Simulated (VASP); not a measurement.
# Na (P6_3/mmc) in VASP: notebook

Runs on Na. Level: PBEsol. Tasks: relaxation of cell and atoms, single point.

Everything below comes from runs of VASP 6.6.1. Logs are shortened: lines on timing, memory, paths and dates and some standing lists are left out, and cuts for length are marked.

### Step 1. The cell of the first run

Symmetry: P6_3/mmc, No. 194, hexagonal system. The conventional cell has a = 3.147 Å, b = 3.147 Å, c = 10.280 Å, α = 90.00°, β = 90.00°, γ = 120.00°. Na (site symmetry -3m) has 12 Na at 3.15 Å within 4.1 Å. Within 4.1 Å of Na (site symmetry -6m2) lie 12 Na at 3.15 Å.

This isn't the form of Na at room conditions, which is bcc.

### Step 2. Relaxation of cell and atoms, PBEsol

Contents of INCAR:

```
SYSTEM = Na
ALGO     = Fast           ! electronic algorithm
EDIFF    = 1E-6           ! SCF threshold, eV
EDIFFG   = -0.05          ! ionic threshold
ENCUT    = 600            ! plane-wave cutoff, eV
GGA      = PS             ! functional
IBRION   = 2              ! ionic algorithm
ISIF     = 3              ! what is computed and relaxed
ISMEAR   = 0              ! smearing method
LASPH    = .True.         ! aspherical terms in the spheres
LCHARG   = .False.        ! write CHGCAR
LREAL    = .False.        ! projectors in reciprocal space
LWAVE    = .False.        ! write WAVECAR
NELM     = 100            ! most SCF steps
NSW      = 80             ! ionic steps
PREC     = Accurate       ! precision mode
SIGMA    = 0.1            ! smearing width, eV
```

Contents of KPOINTS:

```
k-points
0
Gamma
  6 6 2
  0 0 0
```

Contents of POSCAR:

```
Na
1.0
    3.1474965357      0.0000000000      0.0000000000
   -1.5737482678      2.7258119583      0.0000000000
    0.0000000000      0.0000000000     10.2796675700
Na
4
Direct
    0.0000000000      0.0000000000      0.0000000000
    0.0000000000      0.0000000000      0.5000000000
    0.3333333333      0.6666666667      0.2500000000
    0.6666666667      0.3333333333      0.7500000000
```

Potentials or basis: VASP PAW PBE potentials, release 64 (Na_pv).

Started as:

```sh
$ cat potpaw_PBE.64/Na_pv/POTCAR > POTCAR
$ mpirun -np 1 vasp_std > vasp.out
```

OUTCAR:

```text
SYSTEM = Na
   EDIFF = 1E-6
   EDIFFG = -0.05
   ENCUT = 600
   GGA = PS
   IBRION = 2
   ISIF = 3
   ISMEAR = 0
   LASPH = .True.
   LREAL = .False.
   NELM = 100
   NSW = 80
   PREC = Accurate

 ion  position               nearest neighbor table
   1  0.000  0.000  0.000-
   2  0.000  0.000  0.500-
   3  0.333  0.667  0.250-
   4  0.667  0.333  0.750-

  LATTYP: Found a hexagonal cell.
 ALAT       =     3.1474965357
 C/A-ratio  =     3.2659821714

  Lattice vectors:

 A1 = (   3.1474965357,   0.0000000000,   0.0000000000)
 A2 = (  -1.5737482678,   2.7258119583,   0.0000000000)
 A3 = (   0.0000000000,   0.0000000000,  10.2796675700)

Analysis of symmetry for initial positions (statically):
=====================================================================
 Subroutine PRICEL returns:
 Original cell was already a primitive cell.

 Routine SETGRP: Setting up the symmetry group for a
 hexagonal supercell.

 Subroutine GETGRP returns: Found 24 space group operations
 (whereof 12 operations were pure point group operations)
 out of a pool of 24 trial point group operations.

The static configuration has the point symmetry D_3d.
 The point group associated with its full space group is D_6h.

Analysis of symmetry for dynamics (positions and initial velocities):
=====================================================================
 Subroutine PRICEL returns:
 Original cell was already a primitive cell.

 Routine SETGRP: Setting up the symmetry group for a
 hexagonal supercell.

 Subroutine GETGRP returns: Found 24 space group operations
 (whereof 12 operations were pure point group operations)
 out of a pool of 24 trial point group operations.

The dynamic configuration has the point symmetry D_3d.
 The point group associated with its full space group is D_6h.

 Subroutine INISYM returns: Found 24 space group operations
 (whereof 12 operations are pure point group operations),
 and found     1 'primitive' translations

----------------------------------------------------------------------------------------

                                     Primitive cell

  volume of cell :      88.1942

  direct lattice vectors                    reciprocal lattice vectors
     3.147496536  0.000000000  0.000000000     0.317712820  0.183431582  0.000000000
    -1.573748268  2.725811958  0.000000000     0.000000000  0.366863164  0.000000000
     0.000000000  0.000000000 10.279667570     0.000000000  0.000000000  0.097279410

  length of vectors
     3.147496536  3.147496536 10.279667570     0.366863164  0.366863164  0.097279410

  position of ions in fractional coordinates (direct lattice)
     0.000000000  0.000000000  0.000000000
     0.000000000  0.000000000  0.500000000
     0.333333333  0.666666667  0.250000000
     0.666666667  0.333333333  0.750000000

  ion indices of the primitive-cell ions
   primitive index   ion index
                 1           1
                 2           2
                 3           3
                 4           4

----------------------------------------------------------------------------------------

 KPOINTS: k-points

Automatic generation of k-mesh.
 Grid dimensions read from file:
 generate k-points for:    6    6    2

 Generating k-lattice:

  Cartesian coordinates                     Fractional coordinates (reciprocal lattice)
     0.052952137  0.030571930  0.000000000     0.166666667  0.000000000  0.000000000
     0.000000000  0.061143861  0.000000000     0.000000000  0.166666667  0.000000000
     0.000000000  0.000000000  0.048639705     0.000000000  0.000000000  0.500000000

  Length of vectors
     0.061143861  0.061143861  0.048639705

  Shift w.r.t. Gamma in fractional coordinates (k-lattice)
     0.000000000  0.000000000  0.000000000

 Subroutine IBZKPT returns following result:
 ===========================================

 Found     14 irreducible k-points:

 Following reciprocal coordinates:
            Coordinates               Weight
  0.000000  0.000000  0.000000      1.000000
  0.166667 -0.000000  0.000000      6.000000
  0.333333  0.000000  0.000000      6.000000
  0.500000  0.000000  0.000000      3.000000
  0.166667  0.166667  0.000000      6.000000
  0.333333  0.166667  0.000000     12.000000
  0.333333  0.333333  0.000000      2.000000
  0.000000  0.000000  0.500000      1.000000
  0.166667 -0.000000  0.500000      6.000000
  0.333333  0.000000  0.500000      6.000000
  0.500000  0.000000  0.500000      3.000000
  0.166667  0.166667  0.500000      6.000000
  0.333333  0.166667  0.500000     12.000000
  0.333333  0.333333  0.500000      2.000000
   k-points           NKPTS =     14   k-points in BZ     NKDIM =     14   number of bands    NBANDS=     18
   number of dos      NEDOS =    301   number of ions     NIONS =      4
   total plane-waves  NPLWV =  65856
   dimension x,y,z NGX =    28 NGY =   28 NGZ =   84
   dimension x,y,z NGXF=    56 NGYF=   56 NGZF=  168
   ions per type =               4
   NGX,Y,Z   is equivalent  to a cutoff of  14.79, 14.79, 13.58 a.u.
   NGXF,Y,Z  is equivalent  to a cutoff of  29.58, 29.58, 27.17 a.u.
 SYSTEM =  Na
   PREC   = accura    normal or accurate (medium, high low for compatibility)
   ISTART =      0    job   : 0-new  1-cont  2-samecut
   ICHARG =      2    charge: 1-file 2-atom 10-const
   ISPIN  =      1    spin polarized calculation?
   LNONCOLLINEAR =      F non collinear calculations
   LSORBIT =      F    spin-orbit coupling
   LASPH  =      T    aspherical Exc in radial PAW
   ENCUT  =  600.0 eV  44.10 Ry    6.64 a.u.   6.29  6.29 20.53*2*pi/ulx,y,z
   NELM   =    100;   NELMIN=  2; NELMDL= -5     # of ELM steps
   EDIFF  = 0.1E-05   stopping-criterion for ELM
   LREAL  =      F    real-space projection
   EDIFFG = -.5E-01   stopping-criterion for IOM
   NSW    =     80    number of steps for IOM
   IBRION =      2    ionic relax: 0-MD 1-quasi-New 2-CG
   NFREE  =      1    steps in history (QN), initial steepest desc. (CG)
   ISIF   =      3    stress and relaxation
   ISYM   =      2    0-nonsym 1-usesym 2-fastsym
   POTIM  = 0.5000    time-step for ionic-motion
   TEBEG  =    0.0;   TEEND  =   0.0 temperature during run
   PSTRESS=    0.0 pullay stress
   NELECT =      28.0000    total number of electrons
   NUPDOWN=      -1.0000    fix difference up-down
   EMIN   =  10.00;   EMAX   =-10.00  energy-range for DOS
   EFERMI =   0.00;   METHOD = LEGACY
   ISMEAR =     0;   SIGMA  =   0.10  broadening in eV -4-tet -1-fermi 0-gaus
   EFERMI_NEDOS =   21; number of points for ismear=-14 and -15
   IALGO  =     68    algorithm
   IMIX   =      4    mixing-type and parameters
     AMIX     =   0.40;   BMIX     =  1.00
     AMIX_MAG =   1.60;   BMIX_MAG =  1.00
  volume/ion in A,a.u.               =      22.05       148.79
  Fermi-wavevector in a.u.,A,eV,Ry     =   1.116814  2.110472 16.970180  1.247273
  Thomas-Fermi vector in A             =   2.253431
   LORBIT       =      0    0 simple, 1 ext, 2 COOP (PROOUT), +10 PAW based schemes
   GGA     = PS    functional components
   LHFCALC =     F    Hartree Fock is set to
   AEXX    =    0.0000 exact exchange contribution
   IVDW    =     0    specifies the selected vdW correction
   LEPSILON=     F    determine dielectric tensor
   LRPA    =     F    only Hartree local field effects (RPA)
 conjugate gradient relaxation of ions
 non-spin polarized calculation
 RMM-DIIS sequential band-by-band and
 Gauss-broadening in eV      SIGMA  =   0.10
  energy-cutoff  :      600.00
  volume of cell :       88.19
 maximum number of plane-waves:      2969
 NGX is ok and might be reduce to    28
   NGX = 13   NGY = 13   NGZ = 41

--------------------------------------- Ionic step        1  -------------------------------------------

 number of electron      28.0000017 magnetization

 Free energy of the ion-electron system (eV)
  ---------------------------------------------------
  ext. energy  EPLUGINS =         0.00000000
  ---------------------------------------------------
  free energy    TOTEN  =        -4.42599972 eV

  energy without entropy =       -4.42180065  energy(sigma->0) =       -4.42390018

------------------------ aborting loop because EDIFF is reached ----------------------------------------

  FORCE on cell =-STRESS in cart. coord.  units (eV):
  Direction    XX          YY          ZZ          XY          YZ          ZX
  --------------------------------------------------------------------------------------
  -------------------------------------------------------------------------------------
  Total        5.7014205      5.7014205      4.7197905      0.0000000      0.0000000      0.0000000
  in kB      103.5746398    103.5746398     85.7418958      0.0000000      0.0000000      0.0000000
  external PRESSURE =      97.6303918 kB  Pullay stress =       0.0000000 kB

 VOLUME and BASIS-vectors are now :
 -----------------------------------------------------------------------------
  energy-cutoff  :      600.00
  volume of cell :       88.19
      direct lattice vectors                 reciprocal lattice vectors
     3.147496536  0.000000000  0.000000000     0.317712820  0.183431582  0.000000000
    -1.573748268  2.725811958  0.000000000     0.000000000  0.366863164  0.000000000
     0.000000000  0.000000000 10.279667570     0.000000000  0.000000000  0.097279410
[... 115 lines left out ...]
 POSITION                                       TOTAL-FORCE (eV/Angst)
 -----------------------------------------------------------------------------------
      3.74305      0.00000      0.00000         0.000000      0.000000      0.000000
      3.74305      0.00000      5.94493         0.000000      0.000000      0.000000
     -0.00000      2.16105      2.97246         0.000000      0.000000      0.000000
      1.87153      1.08053      8.91739        -0.000000     -0.000000     -0.000000
 -----------------------------------------------------------------------------------
    total drift:                                0.000000     -0.000000      0.000000

  FREE ENERGIE OF THE ION-ELECTRON SYSTEM (eV)
  ---------------------------------------------------
  free  energy   TOTEN  =        -5.6048431327 eV

  energy  without entropy=       -5.6006440445  energy(sigma->0) =       -5.60274359

--------------------------------------- Ionic step        5  -------------------------------------------

 number of electron      28.0000023 magnetization

 Free energy of the ion-electron system (eV)
  ---------------------------------------------------
  ext. energy  EPLUGINS =         0.00000000
  ---------------------------------------------------
  free energy    TOTEN  =        -5.60528536 eV

  energy without entropy =       -5.60108627  energy(sigma->0) =       -5.60318582

 E-fermi :   0.2714     XC(G=0):  -6.6116

 val. band max:        0.1489300318   @ k =   0.3333   0.1667   0.5000
 cond. band min:       0.6274673683   @ k =   0.5000   0.0000   0.0000
 fundamental gap:      0.4785373364
 Fermi energy:         0.2713771954

 k-point     1 :       0.0000    0.0000    0.0000
  band No.  band energies     occupation
      1     -24.3694      2.00000
      2     -24.3476      2.00000
      3     -24.3472      2.00000
      4     -24.3307      2.00000
      5     -24.3307      2.00000
      6     -24.3274      2.00000
[... 10 lines left out ...]
     17       1.6015      0.00000
     18       6.3919      0.00000
[... 293 lines left out ...]
 POSITION                                       TOTAL-FORCE (eV/Angst)
 -----------------------------------------------------------------------------------
     -0.00000      0.00000      0.00000        -0.000000      0.000000      0.000000
      0.00000      0.00000      5.91996        -0.000000      0.000000      0.000000
     -0.00000      2.15039      2.95998        -0.000000      0.000000      0.000000
      1.86229      1.07519      8.87994         0.000000     -0.000000      0.000000
 -----------------------------------------------------------------------------------
    total drift:                                0.000000     -0.000000      0.000000

  FREE ENERGIE OF THE ION-ELECTRON SYSTEM (eV)
  ---------------------------------------------------
  free  energy   TOTEN  =        -5.6052853570 eV

  energy  without entropy=       -5.6010862732  energy(sigma->0) =       -5.60318582

 reached required accuracy - stopping structural energy minimisation
```

It took 90 s on 1 thread of Intel Xeon 6975P-C (Granite Rapids), shared host; peak memory 0.24 GiB.

What came out:

```
Free energy                           : -5.6053 eV
Relaxed volume                        : 35.56 Å³/atom
Relaxed cell                          : a = 3.725 Å, b = 3.725 Å, c = 11.840 Å, α = 90.00°, β = 90.00°, γ = 120.00°
Space group after relaxing (to 0.1 Å) : P6_3/mmc (No. 194)
Energy gained by relaxing             : 294.8 meV/atom
Ionic steps                           : 5
Pressure after relaxing               : 0.1 GPa
Band gap on the k mesh                : zero (bands 14 and 15 overlap by 3.72 eV)
```

Step by step:
```
step  energy change (eV)  largest force (eV/Å)  pressure (GPa)  volume (Å³)
   1              0.0000                0.0000            9.76        88.19
   2             -0.7804                0.0000            4.42       106.47
   3             -1.1526                0.0000            1.10       131.76
   4             -1.1788                0.0000           -0.20       144.26
   5             -1.1793                0.0000            0.08       142.24
```

Final structure:
```
CELL_PARAMETERS angstrom
3.72458 0.00000 0.00000
-1.86229 3.22558 0.00000
0.00000 0.00000 11.83992
ATOMIC_POSITIONS crystal
Na 0.00000 0.00000 0.00000
Na 0.00000 0.00000 0.50000
Na 0.33333 0.66667 0.25000
Na 0.66667 0.33333 0.75000
```

Levels at points of the mesh, in eV from the Fermi level:
```tsv
k point	band 10	band 11	band 12	band 13	band 14	band 15	band 16	band 17	band 18
(0.00, 0.00, 0.00)	-24.60	-24.60	-24.60	-3.21	-2.11	-2.11	0.83	1.33	6.12
(0.50, 0.00, 0.00)	-24.61	-24.60	-24.60	0.36	0.42	1.20	1.29	1.63	1.71
(0.00, 0.00, 0.50)	-24.60	-24.60	-24.60	-2.94	-2.94	-0.77	-0.77	3.40	3.40
(0.50, 0.00, 0.50)	-24.61	-24.60	-24.60	0.56	0.56	0.74	0.74	2.63	2.63
```

Caveat: the k points lie up to 0.32 Å⁻¹ apart in the final cell, too coarse for converged energies and pressures of a metal; the volume moved by over 15 % at a fixed basis, so the end points are rough; the PAW data sets were made with another functional, which shifts forces and pressure a little.

### Step 3. Single point, PBEsol

This run uses another cell than the first one, of 36.38 Å³/atom.

Contents of INCAR:

```
SYSTEM = Na
PREC = Accurate
ENCUT = 520
EDIFF = 1E-6
ISMEAR = 0
SIGMA = 0.1
LREAL = .FALSE.
LASPH = .TRUE.
NELM = 80
ALGO = Fast
ISIF = 2
LWAVE = .FALSE.
LCHARG = .FALSE.
GGA = PS
NBANDS = 22
```

Contents of KPOINTS:

```
Automatic mesh
0
G
  12 12 4
  0 0 0
```

Contents of POSCAR:

```
Na
1.0
    3.7273081920      0.0000000000      0.0000000000
   -1.8636540960      3.2279435820      0.0000000000
    0.0000000000      0.0000000000     12.0936130486
Na
4
Direct
    0.0000000000      0.0000000000      0.0000000000
    0.0000000000      0.0000000000      0.5000000000
    0.3333333333      0.6666666667      0.2500000000
    0.6666666667      0.3333333333      0.7500000000
```

Potentials or basis: VASP PAW PBE potentials, release 64 (Na_pv).

Started as:

```sh
$ cat potpaw_PBE.64/Na_pv/POTCAR > POTCAR
$ mpirun -np 1 vasp_std > vasp.out
```

Wall time 1.9 min (1 thread of Intel Xeon 6975P-C (Granite Rapids), shared host); peak memory 0.31 GiB.

It converged, with:

- Free energy: -5.6109 eV
- Pressure: 0.0 GPa
- Band gap on the k mesh: zero (bands 14 and 15 overlap by 3.75 eV)

Levels at points of the mesh, in eV from the Fermi level:
```csv
k point,band 10,band 11,band 12,band 13,band 14,band 15,band 16,band 17,band 18,band 19
"(0.00, 0.00, 0.00)",-24.75,-24.75,-24.75,-3.31,-2.25,-2.25,0.59,1.04,5.67,5.67
"(0.50, 0.00, 0.00)",-24.76,-24.76,-24.76,0.26,0.32,1.07,1.16,1.48,1.57,3.91
"(0.00, 0.00, 0.50)",-24.75,-24.75,-24.75,-3.04,-3.04,-0.97,-0.97,3.04,3.04,8.66
"(0.50, 0.00, 0.50)",-24.76,-24.76,-24.76,0.46,0.46,0.63,0.63,2.44,2.44,2.68
```

Caveat: the PAW data sets were made with another functional, which shifts forces and pressure a little.

The gap in the log of VASP goes by the Fermi energy; the results here count the filled bands.